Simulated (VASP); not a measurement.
Write the native input for VASP 6.6.1 that does the following.

| Property | Result |
| --- | --- |
| Task | single point |
| Functional | PBE |
| Dispersion | D3(BJ) |
| Potentials or basis | VASP PAW PBE potentials, release 64 (Si, O, Ge_d) |
| Cutoff | 520 eV |
| k mesh | 1 × 1 × 1 |
| Occupations | fermi-dirac, width 0.05 eV |
| Spin | no spin polarisation |
| Dipole correction | no |
| Further INCAR settings | ALGO = Normal; EDIFF = 1e-06; NBANDS = 89 |

The structure of Si8GeO16 (a cell with a defect) lies in POSCAR:

```
Si8GeO16
1.0
   -4.9877000000     -4.9877000000      0.0000000000
    4.9877000000     -4.9877000000      0.0000000000
    0.0000000000      0.0000000000      6.9697000000
Si O Ge
8 16 1
Direct
    0.2881588708      0.5136134892      0.0771769230
    0.0819916996      0.2568217816      0.3508328909
    0.7594281934      0.4836096798      0.5515875863
    0.0350361890      0.7255548650      0.8277687705
    0.8286284259      0.0604186298      0.0370317230
    0.5894299978      0.7469374662      0.2564242363
    0.3284479820     -0.0583836237      0.5827367032
    0.5219941055      0.2246426208      0.8025022598
    0.4287447120      0.6998115364      0.1070347361
    0.9367042926      0.3303727169      0.5187597745
    0.5731399242      0.3858792630      0.6349771152
    0.1067225374      0.6448663713      1.0227125988
    0.8493794735      0.6119955090      0.7211644691
    0.7164624977      0.5640475570      0.3404594172
    0.2300860116      0.4099083746      0.2713316212
    0.3620606692      0.3608176113      0.9200826434
    0.9621569060      0.1867494035      0.1631490595
    0.4976041061      0.8343725565      0.4524011077
    0.2048739900      0.7604807827      0.6741323156
    0.6808950017      0.2187581450      0.9680617530
    0.3657697937      0.0580327606      0.7727592292
    0.2043727570      0.0827134751      0.4397750262
    0.6952001925      0.9263287688      0.1609681909
    0.9433406179      0.9458467831      0.8694491872
    0.7707660846      0.9977244020      0.5959366974
```

The input as run:

INCAR

```
PREC = Accurate
ENCUT = 520
EDIFF = 1E-6
ISMEAR = -1
SIGMA = 0.05
LREAL = F
LASPH = T
NELM = 120
ALGO = Normal
ISIF = 2
LWAVE = F
LCHARG = F
GGA = PE
IVDW = 12
NBANDS = 89
GGA_COMPAT = F
```

KPOINTS

```
Automatic mesh
0
Gamma
  1 1 1
```

Potentials or basis: VASP PAW PBE potentials, release 64 (Si, O, Ge_d).

Launch:

```sh
$ cat potpaw_PBE.64/Si/POTCAR potpaw_PBE.64/O/POTCAR potpaw_PBE.64/Ge_d/POTCAR > POTCAR
$ mpirun -np 1 vasp_gam > vasp.out
```

Results of the run:

| Property | Result |
| --- | --- |
| Pressure | 3.8 GPa |
| Largest force | 3.932 eV/Å |
| Dispersion energy per atom | -0.140 eV |

Caveat: the k points lie up to 0.90 Å⁻¹ apart, too coarse for converged energies, forces and pressures; the atoms stand as in a frame of molecular dynamics.

Run time: 70 s on 1 thread of Intel Xeon 8481C, on a shared host, peak memory 0.38 GiB.
